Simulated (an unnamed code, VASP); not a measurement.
Ge in VASP and in the unnamed code

INCAR

```
PREC = Accurate
ENCUT = 520
EDIFF = 1E-6
ISMEAR = 0
SIGMA = 0.15
LREAL = F
LASPH = T
NELM = 100
ALGO = Normal
ISIF = 2
LWAVE = F
LCHARG = F
GGA = CA
NBANDS = 66
```

KPOINTS

```
Automatic mesh
0
Gamma
  9 9 9
```

File POSCAR:

```
Ge
1.0
    5.0265000000      2.9020511281      1.7966666667
   -5.0265000000      2.9020511281      1.7966666667
    0.0000000000     -5.8041022562      1.7966666667
Ge
8
Direct
    0.7160372198      0.7160372198      0.7160372198
    0.2839627802      0.2839627802      0.2839627802
    0.0289443365      0.7253625346      0.5322921793
    0.5322921793      0.0289443365      0.7253625346
    0.7253625346      0.5322921793      0.0289443365
    0.9710556635      0.2746374654      0.4677078207
    0.4677078207      0.9710556635      0.2746374654
    0.2746374654      0.4677078207      0.9710556635
```

Input for the unnamed code:

```yaml
crystal:
  lattice:
    - [5.0265, 2.9020511281, 1.7966666667]
    - [-5.0265, 2.9020511281, 1.7966666667]
    - [0.0, -5.8041022562, 1.7966666667]
  atoms:
    - { symbol: Ge, position: [0.7160372198, 0.7160372198, 0.7160372198] }
    - { symbol: Ge, position: [0.2839627802, 0.2839627802, 0.2839627802] }
    - { symbol: Ge, position: [0.0289443365, 0.7253625346, 0.5322921793] }
    - { symbol: Ge, position: [0.5322921793, 0.0289443365, 0.7253625346] }
    - { symbol: Ge, position: [0.7253625346, 0.5322921793, 0.0289443365] }
    - { symbol: Ge, position: [0.9710556635, 0.2746374654, 0.4677078207] }
    - { symbol: Ge, position: [0.4677078207, 0.9710556635, 0.2746374654] }
    - { symbol: Ge, position: [0.2746374654, 0.4677078207, 0.9710556635] }
basis:
  ecutwfc: 420
kpoints:
  mp_grid: { grid: [9, 9, 9] }
hamiltonian:
  xc: lda
  pseudopotentials: { kind: paw, paw: { folder: soft_1 } }
scf:
  occupations: { method: gaussian, width: 0.15 }
output:
  forces: true
  stress: true
  eigenvalues: true
  write_density: true
  write_potential: true
  elf: true
  volumetric_format: npy
```

Alike in both runs: task single point; functional LDA; k mesh 9 × 9 × 9; occupations gaussian, width 0.15 eV; no spin polarisation.

|  | VASP | unnamed code |
| --- | --- | --- |
| version | VASP 6.6.1 | unnamed code |
| potentials or method | VASP PAW LDA potentials, release 64 (Ge_d) | scalar-relativistic, plane waves, PAW |
| plane-wave cutoff (eV) | 520 | 420 |
| valence electrons in the cell | 112 | 112 |

|  | VASP | unnamed code | unnamed code less VASP |
| --- | --- | --- | --- |
| gap on the k mesh at the Fermi level (eV) | none | none | - |
| pressure (GPa) | 2.5 | 2.4 | -0.13 |
| traceless stress, the component that is largest in VASP (GPa) | 10.30 | 10.22 | -0.074 |
| rms of the force components (eV/Å) | 0.548 | 0.541 | -0.0066 |

The unnamed code warns that its potentials were made for another functional, while VASP's fit it. LDA's correlation is that of Perdew and Zunger in VASP and of Perdew and Wang (1992) in the unnamed code. Atom by atom the forces differ by 0.008 eV/Å (rms over components). A gap of «none» marks a metal or a gap that the smearing closes.

How long it took:

- unnamed code: 8.1 s of wall time on 4 threads of an AMD EPYC 9R45 (Zen 5), started by `dft run input.yaml --threads 4 --pin off --max-ram 8192MiB --backend cpu --events-out ev --progress --plain --runs-dir out`.

Each run was timed once on a host shared with other jobs, which can slow it. A time includes anything else that the run computed. The unnamed code was a development build. These times show the scale of the cost.
